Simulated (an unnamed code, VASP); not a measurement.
One calculation of K3AlO2, two programs

Contents of INCAR:

```
SYSTEM = K3AlO2
PREC     = Accurate       ! precision mode
ENCUT    = 600            ! plane-wave cutoff, eV
EDIFF    = 1E-6           ! SCF threshold, eV
ISMEAR   = 0              ! smearing method
SIGMA    = 0.1            ! smearing width, eV
LREAL    = .FALSE.        ! projectors in reciprocal space
LASPH    = .TRUE.         ! aspherical terms in the spheres
NELM     = 60             ! most SCF steps
ALGO     = Normal         ! electronic algorithm
ISIF     = 3              ! what is computed and relaxed
LWAVE    = .FALSE.        ! write WAVECAR
LCHARG   = .FALSE.        ! write CHGCAR
GGA      = PE             ! functional
IBRION   = 2              ! ionic algorithm
NSW      = 100            ! ionic steps
EDIFFG   = -0.01          ! ionic threshold
```

The input KPOINTS:

```
Automatic mesh
0
G
  6 6 6
  0 0 0
```

File POSCAR:

```
K3AlO2
1.0
    4.1751520573      2.4105251642      2.9534903925
   -4.1751520573      2.4105251642      2.9534903925
    0.0000000000     -4.8210503284      2.9534903925
K Al O
3 1 2
Direct
    0.0000000000      0.0000000000      0.5000000000
    0.5000000000      0.0000000000      0.0000000000
    0.0000000000      0.5000000000      0.0000000000
    0.5000000000      0.5000000000      0.5000000000
    0.3068753793      0.3068753793      0.3068753793
    0.6931246207      0.6931246207      0.6931246207
```

Input for the unnamed code:

```yaml
crystal:
  lattice:
    - [4.1751520573, 2.4105251642, 2.9534903925]
    - [-4.1751520573, 2.4105251642, 2.9534903925]
    - [0.0, -4.8210503284, 2.9534903925]
  atoms:
    - { symbol: K, position: [0.0, 0.0, 0.5] }
    - { symbol: K, position: [0.5, 0.0, 0.0] }
    - { symbol: K, position: [0.0, 0.5, 0.0] }
    - { symbol: Al, position: [0.5, 0.5, 0.5] }
    - { symbol: O, position: [0.3068753793, 0.3068753793, 0.3068753793] }
    - { symbol: O, position: [0.6931246207, 0.6931246207, 0.6931246207] }
basis:
  ecutwfc: 420
kpoints:
  mp_grid: { grid: [6, 6, 6] }
hamiltonian:
  xc: pbe
scf:
  occupations: { method: gaussian, width: 0.1 }
output:
  forces: true
  stress: true
  eigenvalues: true
relax:
  adjacent_minimum: "off"
  f_tol: 0.01
  max_steps: 80
  cell: { stress_tol: 0.05 }
```

Alike in both runs: task relaxation of cell and atoms; functional PBE; k mesh 6 × 6 × 6; occupations gaussian, width 0.1 eV; no spin polarisation.

|  | VASP | unnamed code |
| --- | --- | --- |
| version | VASP 6.6.1 | unnamed code |
| potentials or method | VASP PAW PBE potentials, release 64 (K_sv, Al, O) | scalar-relativistic, plane waves, PAW |
| plane-wave cutoff (eV) | 600 | 420 |
| valence electrons in the cell | 42 | 42 |

|  | VASP | unnamed code | unnamed code less VASP |
| --- | --- | --- | --- |
| gap on the k mesh at the Fermi level, each at its own relaxed structure (eV) | none | none | - |
| relaxed volume (Å³/atom) | 29.74 | 29.72 | -0.020 |
| relaxed length of the cell vector where the two differ most in proportion (Å) | 5.655 | 5.654 | -0.0010 |

A gap of «none» marks a metal or a gap that the smearing closes.

Run times:

|  | unnamed code | VASP |
| --- | --- | --- |
| wall time | 45 s | not given |
| run on | 1 thread | 1 core |
| processor | AMD EPYC (Zen 3) | Intel Xeon Platinum 8488C (Sapphire Rapids) |
| launch command | `dft run input.yaml --threads 1 --pin off --max-ram 2560MiB --backend cpu --events-out ev --progress --plain --runs-dir out` | `mpirun -np 1 vasp_std > vasp.out` |

Each run was timed once on a host shared with other jobs, which can slow it. The unnamed code's time covers its whole relaxation, of 2 steps. The unnamed code was a development build. These times show the scale of the cost.
